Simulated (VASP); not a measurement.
Set up this calculation in VASP 6.6.1, as the native input.

```
Task                   : single point
Functional             : PBE
Potentials or basis    : VASP PAW PBE potentials, release 64 (I)
Cutoff                 : 500 eV
k mesh                 : 11 × 11 × 11
Occupations            : fermi-dirac, width 0.1 eV
Spin                   : no spin polarisation
Dipole correction      : no
Further INCAR settings : ALGO = Normal; EDIFF = 1e-06; NBANDS = 14
```

The structure of I lies in POSCAR:

```
I
1.0
    0.0000000000      3.0526233157      3.0526233157
    3.0526233157      0.0000000000      3.0526233157
    3.0526233157      3.0526233157      0.0000000000
I
2
Direct
   -0.1250000000     -0.1250000000     -0.1250000000
    0.1250000000      0.1250000000      0.1250000000
```

The input as run:

INCAR

```
SYSTEM = I
PREC = Accurate
ENCUT = 500
EDIFF = 1E-6
ISMEAR = -1
SIGMA = 0.1
LREAL = .False.
LASPH = .True.
NELM = 120
ALGO = Normal
ISIF = 2
LWAVE = .False.
LCHARG = .True.
GGA = PE
LELF = .True.
LVHAR = .True.
NBANDS = 14
GGA_COMPAT = .False.
```

KPOINTS

```
Automatic mesh
0
Gamma
  11 11 11
  0 0 0
```

Potentials or basis: VASP PAW PBE potentials, release 64 (I).

The run is started by

```console
$ cat potpaw_PBE.64/I/POTCAR > POTCAR
$ mpirun -np 1 vasp_std > vasp.out
```

Results of the run:

```yaml
Pressure: 46.9 GPa
Band_gap_on_the_k_mesh: zero (bands 7 and 8 overlap by 4.49 eV)
```

Caveat: the cell stands under pressure; spin-orbit coupling is left out, which moves the levels of the heavy elements.

Run time: 17 s on 1 thread of Intel Xeon 8481C, with other jobs on the host, peak memory 0.19 GiB.
